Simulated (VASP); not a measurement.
# Ni (Pm-3n) in VASP: single point with PBE

Aim: the single point of Ni with PBE.

Program: VASP 6.6.1. These are calculated values, not measurements. Logs are shortened: lines on timing, memory, paths and dates and some standing lists are left out, and cuts for length are marked.

### 1 The cell of the first run

Symmetry: Pm-3n, No. 223, cubic system. The conventional cell has a = 4.467 Å, b = 4.467 Å, c = 4.467 Å, α = 90.00°, β = 90.00°, γ = 90.00°. Within 3.3 Å of Ni (site symmetry m-3) lie 12 Ni at 2.50 Å. Within 3.0 Å of Ni (site symmetry -4m2) lie 14 Ni at 2.23 to 2.74 Å.

### 2 Single point, PBE, collinear spin, ferromagnetic start

INCAR reads:

```
SYSTEM = Ni
  ALGO = Normal
  EDIFF = 1E-6
  ENCUT = 600
  GGA = PE
  GGA_COMPAT = .FALSE.
  ISIF = 2
  ISMEAR = -1
  ISPIN = 2
  LASPH = .TRUE.
  LCHARG = .TRUE.
  LELF = .TRUE.
  LMAXMIX = 4
  LORBIT = 11
  LREAL = .FALSE.
  LVHAR = .TRUE.
  LWAVE = .FALSE.
  MAGMOM = 0.617 0.617 0.606 0.606 0.606 0.606 0.606 0.606
  NBANDS = 54
  NELM = 200
  PREC = Accurate
  SIGMA = 0.05
```

KPOINTS reads:

```
k-points
0
G
  8 8 8
  0 0 0
```

POSCAR reads:

```
Ni
1.0
    4.4672663653      0.0000000000      0.0000000000
    0.0000000000      4.4672663653      0.0000000000
    0.0000000000      0.0000000000      4.4672663653
Ni
8
Direct
    0.0000000000      1.0000000000      0.0000000000
    0.5000000000      0.5000000000      0.5000000000
    0.2500000000      0.0000000000      0.5000000000
    0.7500000000      1.0000000000      0.5000000000
    0.5000000000      0.2500000000      1.0000000000
    0.5000000000      0.7500000000      0.0000000000
    0.0000000000      0.5000000000      0.2500000000
    0.0000000000      0.5000000000      0.7500000000
```

Potentials or basis: VASP PAW PBE potentials, release 64 (Ni).

Launch:

```bash
> cat potpaw_PBE.64/Ni/POTCAR > POTCAR
> mpirun -np 1 vasp_std > vasp.out
```

OUTCAR:

```text
SYSTEM = Ni
   EDIFF = 1E-6
   ENCUT = 600
   GGA = PE
   ISIF = 2
   ISMEAR = -1
   ISPIN = 2
   LASPH = .TRUE.
   LORBIT = 11
   LREAL = .FALSE.
   NELM = 200
   PREC = Accurate

 ion  position               nearest neighbor table
   1  0.000  0.000  0.000-   3 2.50   4 2.50   5 2.50   6 2.50   7 2.50   8 2.50   3 2.50   4 2.50
                             7 2.50   8 2.50   5 2.50   6 2.50
   2  0.500  0.500  0.500-   3 2.50   4 2.50   5 2.50   6 2.50   7 2.50   8 2.50   5 2.50   6 2.50
                             3 2.50   4 2.50   7 2.50   8 2.50
   3  0.250  0.000  0.500-   4 2.23   4 2.23   1 2.50   1 2.50   2 2.50   2 2.50   5 2.74   6 2.74
                             6 2.74   5 2.74   8 2.74   7 2.74   8 2.74   7 2.74
   4  0.750  0.000  0.500-   3 2.23   3 2.23   1 2.50   1 2.50   2 2.50   2 2.50   5 2.74   6 2.74
                             6 2.74   5 2.74   8 2.74   7 2.74   8 2.74   7 2.74
   5  0.500  0.250  0.000-   6 2.23   6 2.23   1 2.50   2 2.50   2 2.50   1 2.50   3 2.74   4 2.74
                             3 2.74   4 2.74   8 2.74   7 2.74   7 2.74   8 2.74
   6  0.500  0.750  0.000-   5 2.23   5 2.23   1 2.50   2 2.50   2 2.50   1 2.50   3 2.74   4 2.74
                             3 2.74   4 2.74   8 2.74   7 2.74   7 2.74   8 2.74
   7  0.000  0.500  0.250-   8 2.23   8 2.23   1 2.50   2 2.50   1 2.50   2 2.50   3 2.74   4 2.74
                             5 2.74   3 2.74   4 2.74   6 2.74   5 2.74   6 2.74
   8  0.000  0.500  0.750-   7 2.23   7 2.23   1 2.50   2 2.50   1 2.50   2 2.50   3 2.74   4 2.74
                             5 2.74   3 2.74   4 2.74   6 2.74   5 2.74   6 2.74

  LATTYP: Found a simple cubic cell.
 ALAT       =     4.4672663653

  Lattice vectors:

 A1 = (   4.4672663653,   0.0000000000,   0.0000000000)
 A2 = (   0.0000000000,   4.4672663653,   0.0000000000)
 A3 = (   0.0000000000,   0.0000000000,   4.4672663653)

Analysis of symmetry for initial positions (statically):
=====================================================================
 Subroutine PRICEL returns:
 Original cell was already a primitive cell.

 Routine SETGRP: Setting up the symmetry group for a
 simple cubic supercell.

 Subroutine GETGRP returns: Found 48 space group operations
 (whereof 24 operations were pure point group operations)
 out of a pool of 48 trial point group operations.

The static configuration has the point symmetry T_h .
 The point group associated with its full space group is O_h .

Analysis of symmetry for dynamics (positions and initial velocities):
=====================================================================
 Subroutine PRICEL returns:
 Original cell was already a primitive cell.

 Routine SETGRP: Setting up the symmetry group for a
 simple cubic supercell.

 Subroutine GETGRP returns: Found 48 space group operations
 (whereof 24 operations were pure point group operations)
 out of a pool of 48 trial point group operations.

The dynamic configuration has the point symmetry T_h .
 The point group associated with its full space group is O_h .

Analysis of structural, dynamic, and magnetic symmetry:
=====================================================================
 Subroutine PRICEL returns:
 Original cell was already a primitive cell.

 Routine SETGRP: Setting up the symmetry group for a
 simple cubic supercell.

 Subroutine GETGRP returns: Found 48 space group operations
 (whereof 24 operations were pure point group operations)
 out of a pool of 48 trial point group operations.

The overall configuration has the point symmetry T_h .
 The point group associated with its full space group is O_h .

 Subroutine INISYM returns: Found 48 space group operations
 (whereof 24 operations are pure point group operations),
 and found     1 'primitive' translations

----------------------------------------------------------------------------------------

                                     Primitive cell

  volume of cell :      89.1509

  direct lattice vectors                    reciprocal lattice vectors
     4.467266365  0.000000000  0.000000000     0.223850543  0.000000000  0.000000000
     0.000000000  4.467266365  0.000000000     0.000000000  0.223850543  0.000000000
     0.000000000  0.000000000  4.467266365     0.000000000  0.000000000  0.223850543

  length of vectors
[... 83 lines left out ...]
   NGXF,Y,Z  is equivalent  to a cutoff of  26.79, 26.79, 26.79 a.u.
 SYSTEM =  Ni
   PREC   = accura    normal or accurate (medium, high low for compatibility)
   ISTART =      0    job   : 0-new  1-cont  2-samecut
   ICHARG =      2    charge: 1-file 2-atom 10-const
   ISPIN  =      2    spin polarized calculation?
   LNONCOLLINEAR =      F non collinear calculations
   LSORBIT =      F    spin-orbit coupling
   LASPH  =      T    aspherical Exc in radial PAW
   ENCUT  =  600.0 eV  44.10 Ry    6.64 a.u.   8.92  8.92  8.92*2*pi/ulx,y,z
   NELM   =    200;   NELMIN=  2; NELMDL= -5     # of ELM steps
   EDIFF  = 0.1E-05   stopping-criterion for ELM
   LREAL  =      F    real-space projection
   EDIFFG = 0.1E-04   stopping-criterion for IOM
   NSW    =      0    number of steps for IOM
   IBRION =     -1    ionic relax: 0-MD 1-quasi-New 2-CG
   NFREE  =      0    steps in history (QN), initial steepest desc. (CG)
   ISIF   =      2    stress and relaxation
   ISYM   =      2    0-nonsym 1-usesym 2-fastsym
   POTIM  = 0.5000    time-step for ionic-motion
   TEBEG  =    0.0;   TEEND  =   0.0 temperature during run
   PSTRESS=    0.0 pullay stress
   NELECT =      80.0000    total number of electrons
   NUPDOWN=      -1.0000    fix difference up-down
   EMIN   =  10.00;   EMAX   =-10.00  energy-range for DOS
   EFERMI =   0.00;   METHOD = LEGACY
   ISMEAR =    -1;   SIGMA  =   0.05  broadening in eV -4-tet -1-fermi 0-gaus
   EFERMI_NEDOS =   21; number of points for ismear=-14 and -15
   IALGO  =     38    algorithm
   IMIX   =      4    mixing-type and parameters
     AMIX     =   0.40;   BMIX     =  1.00
     AMIX_MAG =   1.60;   BMIX_MAG =  1.00
  volume/ion in A,a.u.               =      11.14        75.20
  Fermi-wavevector in a.u.,A,eV,Ry     =   1.579052  2.983975 33.924819  2.493404
  Thomas-Fermi vector in A             =   2.679489
   LORBIT       =     11    0 simple, 1 ext, 2 COOP (PROOUT), +10 PAW based schemes
   GGA     = PE    functional components
   LHFCALC =     F    Hartree Fock is set to
   AEXX    =    0.0000 exact exchange contribution
   IVDW    =     0    specifies the selected vdW correction
   LEPSILON=     F    determine dielectric tensor
   LRPA    =     F    only Hartree local field effects (RPA)
 spin polarized calculation
  energy-cutoff  :      600.00
  volume of cell :       89.15
 maximum number of plane-waves:      3016
 NGX is ok and might be reduce to    36

 number of electron      79.9999938 magnetization       4.7352493

 Free energy of the ion-electron system (eV)
  ---------------------------------------------------
  ext. energy  EPLUGINS =         0.00000000
  ---------------------------------------------------
  free energy    TOTEN  =       -42.72738390 eV

  energy without entropy =      -42.57474823  energy(sigma->0) =      -42.65106606

 E-fermi :   9.0388     XC(G=0): -13.0994

 val. band max:        9.0386089833   @ k =   0.2500   0.2500   0.1250
 cond. band min:       9.0389320753   @ k =   0.2500   0.2500   0.0000
 fundamental gap:      0.0003230919
 Fermi energy:         9.0388231802

 spin component 1

 k-point     1 :       0.0000    0.0000    0.0000
  band No.  band energies     occupation
      1       0.2001      1.00000
      2       4.2923      1.00000
      3       4.2923      1.00000
      4       4.9185      1.00000
      5       5.2916      1.00000
      6       5.2916      1.00000
[... 1309 lines left out ...]
     51      17.3346      0.00000
     52      18.1941      0.00000

 [... further k-points ...]

 spin component 2

 k-point     1 :       0.0000    0.0000    0.0000
  band No.  band energies     occupation
      1       0.1783      1.00000
      2       4.6356      1.00000
      3       4.6356      1.00000
      4       5.2027      1.00000
      5       5.7945      1.00000
      6       5.7945      1.00000
[... 1309 lines left out ...]
     51      17.5233      0.00000
     52      18.4148      0.00000

 [... further k-points ...]

 [bands above 52 left out]

------------------------ aborting loop because EDIFF is reached ----------------------------------------

  FORCE on cell =-STRESS in cart. coord.  units (eV):
  Direction    XX          YY          ZZ          XY          YZ          ZX
  --------------------------------------------------------------------------------------
  -------------------------------------------------------------------------------------
  Total        0.0578156      0.0578156      0.0578156     -0.0000000      0.0000000      0.0000000
  in kB        1.0390351      1.0390351      1.0390351     -0.0000000      0.0000000      0.0000000
  external PRESSURE =       1.0390351 kB  Pullay stress =       0.0000000 kB

 VOLUME and BASIS-vectors are now :
 -----------------------------------------------------------------------------
  energy-cutoff  :      600.00
  volume of cell :       89.15
      direct lattice vectors                 reciprocal lattice vectors
     4.467266365  0.000000000  0.000000000     0.223850543  0.000000000  0.000000000
     0.000000000  4.467266365  0.000000000     0.000000000  0.223850543  0.000000000
     0.000000000  0.000000000  4.467266365     0.000000000  0.000000000  0.223850543

 POSITION                                       TOTAL-FORCE (eV/Angst)
 -----------------------------------------------------------------------------------
      0.00000      0.00000      0.00000         0.000000     -0.000000      0.000000
      2.23363      2.23363      2.23363         0.000000     -0.000000      0.000000
      1.11682      0.00000      2.23363        -0.000000     -0.000000     -0.000000
      3.35045      0.00000      2.23363         0.000000     -0.000000      0.000000
      2.23363      1.11682      0.00000         0.000000      0.000000     -0.000000
      2.23363      3.35045      0.00000        -0.000000     -0.000000      0.000000
      0.00000      2.23363      1.11682        -0.000000      0.000000      0.000000
      0.00000      2.23363      3.35045         0.000000     -0.000000     -0.000000
 -----------------------------------------------------------------------------------
    total drift:                                0.000000      0.000000     -0.000000

  FREE ENERGIE OF THE ION-ELECTRON SYSTEM (eV)
  ---------------------------------------------------
  free  energy   TOTEN  =       -42.7273838951 eV

  energy  without entropy=      -42.5747482292  energy(sigma->0) =      -42.65106606

 total charge

# of ion       s       p       d       tot
------------------------------------------
    1        0.493   0.486   8.313   9.292
    2        0.493   0.486   8.313   9.292
    3        0.487   0.473   8.334   9.294
    4        0.487   0.473   8.334   9.294
    5        0.487   0.473   8.334   9.294
    6        0.487   0.473   8.334   9.294
    7        0.487   0.473   8.334   9.294
    8        0.487   0.473   8.334   9.294
--------------------------------------------------
tot          3.906   3.813  66.632  74.351

 magnetization (x)

# of ion       s       p       d       tot
------------------------------------------
    1       -0.006  -0.023   0.639   0.610
    2       -0.006  -0.023   0.639   0.610
    3       -0.003  -0.020   0.623   0.599
    4       -0.003  -0.020   0.623   0.599
    5       -0.003  -0.020   0.623   0.599
    6       -0.003  -0.020   0.623   0.599
    7       -0.003  -0.020   0.623   0.599
    8       -0.003  -0.020   0.623   0.599
--------------------------------------------------
tot         -0.030  -0.166   5.013   4.817
```

Wall time 4.9 min (1 thread of Intel Xeon 6975P-C (Granite Rapids), shared host); peak memory 0.41 GiB.

What came out:

```
Free energy                                           : -42.7274 eV
Pressure                                              : 0.1 GPa
Net moment                                            : 4.74 μB per cell
Site moments                                          : Ni +0.61, +0.60 (each value once) μB
Valence electrons inside the program's atomic spheres : Ni 9.29
```
